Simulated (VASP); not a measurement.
# Ge in VASP: notebook

The runs below take Ge through single point, with PBE.

All numbers are computed with VASP 6.6.1; they aren't measurements. Logs are shortened: lines on timing, memory, paths and dates and some standing lists are left out, and cuts for length are marked.

## 1. The cell of the first run

Symmetry: Cmcm, No. 63, orthorhombic system. The conventional cell has a = 3.034 Å, b = 5.291 Å, c = 4.820 Å, α = 90.00°, β = 90.00°, γ = 90.00°. Ge (site symmetry m2m) has 12 Ge at 2.98 to 3.05 Å within 3.9 Å.

This isn't the form of Ge at room conditions, which is diamond.

## 2. Single point, PBE

The input, INCAR:

```
SYSTEM = Ge
ALGO = Normal
EDIFF = 1E-6
ENCUT = 500
GGA = PE
GGA_COMPAT = .False.
ISIF = 2
ISMEAR = -1
LASPH = .True.
LCHARG = .True.
LELF = .True.
LREAL = .False.
LVHAR = .True.
LWAVE = .False.
NBANDS = 21
NELM = 120
PREC = Accurate
SIGMA = 0.02
```

The input, KPOINTS:

```
k-points
0
Gamma
  16 16 9
  0 0 0
```

The input, POSCAR:

```
Ge
1.0
    1.5172378428     -2.6455787966      0.0000000000
    1.5172378428      2.6455787966      0.0000000000
    0.0000000000      0.0000000000      4.8203172867
Ge
2
Direct
    0.3334466300      0.6665533700      0.2500000000
    0.6665533700      0.3334466300      0.7500000000
```

Potentials or basis: VASP PAW PBE potentials, release 64 (Ge_d).

Launch:

```bash
$ cat potpaw_PBE.64/Ge_d/POTCAR > POTCAR
$ mpirun -np 1 vasp_std > vasp.out
```

OUTCAR:

```text
SYSTEM = Ge
   EDIFF = 1E-6
   ENCUT = 500
   GGA = PE
   ISIF = 2
   ISMEAR = -1
   LASPH = .True.
   LREAL = .False.
   NELM = 120
   PREC = Accurate

 ion  position               nearest neighbor table
   1  0.333  0.667  0.250-
   2  0.667  0.333  0.750-

  LATTYP: Found a base centered orthorhombic cell.
 ALAT       =     3.0344756856
 B/A-ratio  =     1.7436809984
 C/A-ratio  =     1.5885173539

  Lattice vectors:

 A1 = (   1.5172378428,  -2.6455787966,   0.0000000000)
 A2 = (   1.5172378428,   2.6455787966,   0.0000000000)
 A3 = (   0.0000000000,   0.0000000000,   4.8203172867)

Analysis of symmetry for initial positions (statically):
=====================================================================
 Subroutine PRICEL returns:
 Original cell was already a primitive cell.

 Routine SETGRP: Setting up the symmetry group for a
 base centered orthorhombic supercell.

 Subroutine GETGRP returns: Found  8 space group operations
 (whereof  4 operations were pure point group operations)
 out of a pool of  8 trial point group operations.

The static configuration has the point symmetry C_2h.
 The point group associated with its full space group is D_2h.

Analysis of symmetry for dynamics (positions and initial velocities):
=====================================================================
 Subroutine PRICEL returns:
 Original cell was already a primitive cell.

 Routine SETGRP: Setting up the symmetry group for a
 base centered orthorhombic supercell.

 Subroutine GETGRP returns: Found  8 space group operations
 (whereof  4 operations were pure point group operations)
 out of a pool of  8 trial point group operations.

The dynamic configuration has the point symmetry C_2h.
 The point group associated with its full space group is D_2h.

 Subroutine INISYM returns: Found  8 space group operations
 (whereof  4 operations are pure point group operations),
 and found     1 'primitive' translations

----------------------------------------------------------------------------------------

                                     Primitive cell

  volume of cell :      38.6972

  direct lattice vectors                    reciprocal lattice vectors
     1.517237843 -2.645578797  0.000000000     0.329546223 -0.188994560  0.000000000
     1.517237843  2.645578797  0.000000000     0.329546223  0.188994560  0.000000000
     0.000000000  0.000000000  4.820317287     0.000000000  0.000000000  0.207455223

  length of vectors
     3.049770129  3.049770129  4.820317287     0.379894270  0.379894270  0.207455223

  position of ions in fractional coordinates (direct lattice)
     0.333446630  0.666553370  0.250000000
     0.666553370  0.333446630  0.750000000

  ion indices of the primitive-cell ions
   primitive index   ion index
                 1           1
                 2           2

----------------------------------------------------------------------------------------

 KPOINTS: k-points

Automatic generation of k-mesh.
 Grid dimensions read from file:
 generate k-points for:   16   16    9

 Generating k-lattice:

  Cartesian coordinates                     Fractional coordinates (reciprocal lattice)
     0.020596639 -0.011812160  0.000000000     0.062500000  0.000000000  0.000000000
     0.020596639  0.011812160  0.000000000     0.000000000  0.062500000  0.000000000
     0.000000000  0.000000000  0.023050580     0.000000000  0.000000000  0.111111111

  Length of vectors
     0.023743392  0.023743392  0.023050580

  Shift w.r.t. Gamma in fractional coordinates (k-lattice)
     0.000000000  0.000000000  0.000000000

 Subroutine IBZKPT returns following result:
 ===========================================

 Found    365 irreducible k-points:

 Following reciprocal coordinates:
            Coordinates               Weight
  0.000000  0.000000  0.000000      1.000000
  0.062500  0.000000  0.000000      4.000000
  0.125000  0.000000  0.000000      4.000000
  0.187500  0.000000  0.000000      4.000000
  0.250000  0.000000  0.000000      4.000000
  0.312500  0.000000  0.000000      4.000000
[... 16 lines left out ...]
 -0.125000  0.062500  0.000000      4.000000
 -0.062500  0.062500  0.000000      2.000000
 [... further k-points ...]
   k-points           NKPTS =    365   k-points in BZ     NKDIM =    365   number of bands    NBANDS=     21
   number of dos      NEDOS =    301   number of ions     NIONS =      2
   total plane-waves  NPLWV =  20736
   dimension x,y,z NGX =    24 NGY =   24 NGZ =   36
   dimension x,y,z NGXF=    48 NGYF=   48 NGZF=   72
   ions per type =               2
   NGX,Y,Z   is equivalent  to a cutoff of  13.08, 13.08, 12.42 a.u.
   NGXF,Y,Z  is equivalent  to a cutoff of  26.17, 26.17, 24.83 a.u.
 SYSTEM =  Ge
   PREC   = accura    normal or accurate (medium, high low for compatibility)
   ISTART =      0    job   : 0-new  1-cont  2-samecut
   ICHARG =      2    charge: 1-file 2-atom 10-const
   ISPIN  =      1    spin polarized calculation?
   LNONCOLLINEAR =      F non collinear calculations
   LSORBIT =      F    spin-orbit coupling
   LASPH  =      T    aspherical Exc in radial PAW
   ENCUT  =  500.0 eV  36.75 Ry    6.06 a.u.   5.56  5.56  8.79*2*pi/ulx,y,z
   NELM   =    120;   NELMIN=  2; NELMDL= -5     # of ELM steps
   EDIFF  = 0.1E-05   stopping-criterion for ELM
   LREAL  =      F    real-space projection
   EDIFFG = 0.1E-04   stopping-criterion for IOM
   NSW    =      0    number of steps for IOM
   IBRION =     -1    ionic relax: 0-MD 1-quasi-New 2-CG
   NFREE  =      0    steps in history (QN), initial steepest desc. (CG)
   ISIF   =      2    stress and relaxation
   ISYM   =      2    0-nonsym 1-usesym 2-fastsym
   POTIM  = 0.5000    time-step for ionic-motion
   TEBEG  =    0.0;   TEEND  =   0.0 temperature during run
   PSTRESS=    0.0 pullay stress
   NELECT =      28.0000    total number of electrons
   NUPDOWN=      -1.0000    fix difference up-down
   EMIN   =  10.00;   EMAX   =-10.00  energy-range for DOS
   EFERMI =   0.00;   METHOD = LEGACY
   ISMEAR =    -1;   SIGMA  =   0.02  broadening in eV -4-tet -1-fermi 0-gaus
   EFERMI_NEDOS =   21; number of points for ismear=-14 and -15
   IALGO  =     38    algorithm
   IMIX   =      4    mixing-type and parameters
     AMIX     =   0.40;   BMIX     =  1.00
     AMIX_MAG =   1.60;   BMIX_MAG =  1.00
  volume/ion in A,a.u.               =      19.35       130.57
  Fermi-wavevector in a.u.,A,eV,Ry     =   1.469719  2.777365 29.389573  2.160073
  Thomas-Fermi vector in A             =   2.585062
   LORBIT       =      0    0 simple, 1 ext, 2 COOP (PROOUT), +10 PAW based schemes
   GGA     = PE    functional components
   LHFCALC =     F    Hartree Fock is set to
   AEXX    =    0.0000 exact exchange contribution
   IVDW    =     0    specifies the selected vdW correction
   LEPSILON=     F    determine dielectric tensor
   LRPA    =     F    only Hartree local field effects (RPA)
 non-spin polarized calculation
  energy-cutoff  :      500.00
  volume of cell :       38.70
 maximum number of plane-waves:      1014
 NGX is ok and might be reduce to    24

 number of electron      27.9999997 magnetization

 Free energy of the ion-electron system (eV)
  ---------------------------------------------------
  ext. energy  EPLUGINS =         0.00000000
  ---------------------------------------------------
  free energy    TOTEN  =        -8.37424939 eV

  energy without entropy =       -8.37321745  energy(sigma->0) =       -8.37373342

 E-fermi :   6.5249     XC(G=0): -11.1750

 val. band max:        6.4950461939   @ k =  -0.4375   0.1250   0.0000
 cond. band min:       6.5251907745   @ k =  -0.4375   0.1250   0.2222
 fundamental gap:      0.0301445806
 Fermi energy:         6.5248791943

 k-point     1 :       0.0000    0.0000    0.0000
  band No.  band energies     occupation
      1     -18.2132      2.00000
      2     -18.2096      2.00000
      3     -18.2065      2.00000
      4     -18.2052      2.00000
      5     -18.2022      2.00000
      6     -18.1995      2.00000
[... 13 lines left out ...]
     20      19.0721      0.00000
     21      20.1426      0.00000

 k-point     2 :       0.0625    0.0000    0.0000
  band No.  band energies     occupation
      1     -18.2143      2.00000
      2     -18.2107      2.00000
      3     -18.2059      2.00000
      4     -18.2001      2.00000
      5     -18.1996      2.00000
      6     -18.1975      2.00000
[... 13 lines left out ...]
     20      18.7301      0.00000
     21      20.1725      0.00000

 k-point     3 :       0.1250    0.0000    0.0000
  band No.  band energies     occupation
      1     -18.2210      2.00000
      2     -18.2091      2.00000
      3     -18.1981      2.00000
      4     -18.1964      2.00000
      5     -18.1943      2.00000
      6     -18.1934      2.00000
[... 13 lines left out ...]
     20      19.5375      0.00000
     21      20.2926      0.00000

 k-point     4 :       0.1875    0.0000    0.0000
  band No.  band energies     occupation
      1     -18.2295      2.00000
      2     -18.2067      2.00000
      3     -18.1995      2.00000
      4     -18.1985      2.00000
      5     -18.1924      2.00000
      6     -18.1859      2.00000
[... 13 lines left out ...]
     20      19.1666      0.00000
     21      20.1693      0.00000

 k-point     5 :       0.2500    0.0000    0.0000
  band No.  band energies     occupation
      1     -18.2385      2.00000
      2     -18.2067      2.00000
      3     -18.2062      2.00000
      4     -18.2037      2.00000
      5     -18.1859      2.00000
      6     -18.1717      2.00000
[... 13 lines left out ...]
     20      18.4387      0.00000
     21      19.7591      0.00000
[... 382 lines left out ...]
     20      18.1236      0.00000
     21      19.8059      0.00000

 k-point    22 :      -0.1875    0.0625    0.0000
  band No.  band energies     occupation
      1     -18.2227      2.00000
      2     -18.2134      2.00000
      3     -18.1974      2.00000
      4     -18.1963      2.00000
      5     -18.1937      2.00000
      6     -18.1889      2.00000
[... 13 lines left out ...]
     20      18.8503      0.00000
     21      19.3378      0.00000

 k-point    23 :      -0.1250    0.0625    0.0000
  band No.  band energies     occupation
      1     -18.2162      2.00000
      2     -18.2152      2.00000
      3     -18.1987      2.00000
      4     -18.1957      2.00000
      5     -18.1952      2.00000
      6     -18.1932      2.00000
[... 13 lines left out ...]
     20      18.2163      0.00000
     21      20.8487      0.00000

 k-point    24 :      -0.0625    0.0625    0.0000
  band No.  band energies     occupation
      1     -18.2154      2.00000
      2     -18.2114      2.00000
      3     -18.2037      2.00000
      4     -18.2014      2.00000
      5     -18.1997      2.00000
      6     -18.1968      2.00000
[... 13 lines left out ...]
     20      18.7142      0.00000
     21      20.3050      0.00000

 [... further k-points ...]

------------------------ aborting loop because EDIFF is reached ----------------------------------------

  FORCE on cell =-STRESS in cart. coord.  units (eV):
  Direction    XX          YY          ZZ          XY          YZ          ZX
  --------------------------------------------------------------------------------------
  -------------------------------------------------------------------------------------
  Total       -0.2967969     -0.3763003      0.4703983      0.0000000     -0.0000000      0.0000000
  in kB      -12.2882468    -15.5799165     19.4758445      0.0000000     -0.0000000      0.0000000
  external PRESSURE =      -2.7974396 kB  Pullay stress =       0.0000000 kB

 VOLUME and BASIS-vectors are now :
 -----------------------------------------------------------------------------
  energy-cutoff  :      500.00
  volume of cell :       38.70
      direct lattice vectors                 reciprocal lattice vectors
     1.517237843 -2.645578797  0.000000000     0.329546223 -0.188994560  0.000000000
     1.517237843  2.645578797  0.000000000     0.329546223  0.188994560  0.000000000
     0.000000000  0.000000000  4.820317287     0.000000000  0.000000000  0.207455223

 POSITION                                       TOTAL-FORCE (eV/Angst)
 -----------------------------------------------------------------------------------
      1.51724      0.88126      1.20508         0.000000     -0.001334     -0.000000
      1.51724     -0.88126      3.61524         0.000000      0.001334      0.000000
 -----------------------------------------------------------------------------------
    total drift:                                0.000000     -0.000000      0.000000

  FREE ENERGIE OF THE ION-ELECTRON SYSTEM (eV)
  ---------------------------------------------------
  free  energy   TOTEN  =        -8.3742493908 eV

  energy  without entropy=       -8.3732174489  energy(sigma->0) =       -8.37373342
```

It took 2.3 min on 1 thread of Oxide Virtual Turin-like, shared host; peak memory 0.29 GiB.

Results:

* Free energy: -8.3742 eV
* Pressure: -0.3 GPa
* Band gap on the k mesh: zero (bands 14 and 15 overlap by 8.87 eV)

## 3. Single point, PBE

This run uses another cell than the first one, of 18.25 Å³/atom.

The input, INCAR:

```
PREC = Accurate ; ENCUT = 500
EDIFF = 1E-6 ; ISMEAR = -1
SIGMA = 0.02 ; LREAL = False
LASPH = True ; NELM = 120
ALGO = Normal ; ISIF = 2
LWAVE = False ; LCHARG = False
GGA = PE ; NBANDS = 21
GGA_COMPAT = False
```

The input, KPOINTS:

```
Automatic mesh
0
Gamma
  16 16 9
```

The input, POSCAR:

```
Ge
1.0
    1.4880529250     -2.5946896100      0.0000000000
    1.4880529250      2.5946896100      0.0000000000
    0.0000000000      0.0000000000      4.7275957900
Ge
2
Direct
    0.3334466300      0.6665533700      0.2711524006
    0.6665533700      0.3334466300      0.7500000000
```

Potentials or basis: VASP PAW PBE potentials, release 64 (Ge_d).

Launch:

```bash
$ cat potpaw_PBE.64/Ge_d/POTCAR > POTCAR
$ mpirun -np 1 vasp_std > vasp.out
```

It took 2.9 min on 1 thread of Oxide Virtual Turin-like, shared host; peak memory 0.4 GiB.

Results (log left out):

| Item | Value |
| --- | --- |
| Free energy | -8.3333 eV |
| Pressure | 4.5 GPa |
| Largest force | 0.301 eV/Å |
| Band gap on the k mesh | zero (bands 14 and 15 overlap by 9.42 eV) |

Forces on the atoms (eV/Å):
```
Ge   0.000 -0.002 -0.301
Ge   0.000  0.002  0.301
```

Stress tensor (GPa, compression positive):
```
3.15 0.00 0.00
0.00 2.92 0.03
0.00 0.03 7.29
```

Levels at points of the mesh, in eV from the Fermi level:
```tsv
k point	band 10	band 11	band 12	band 13	band 14	band 15	band 16	band 17	band 18	band 19
(0.00, 0.00, 0.00)	-24.65	-13.50	-7.56	-5.60	6.48	6.60	8.59	8.71	10.07	11.28
(0.50, 0.00, 0.00)	-24.64	-8.56	-7.22	-2.36	-1.40	-0.90	1.37	2.31	6.31	7.14
(0.50, 0.50, 0.00)	-24.64	-8.63	-7.27	-2.40	-1.43	-0.96	1.34	2.47	6.45	7.29
```

Caveat: the cell stands under pressure.

The gap in the log of VASP goes by the Fermi energy; the results here count the filled bands.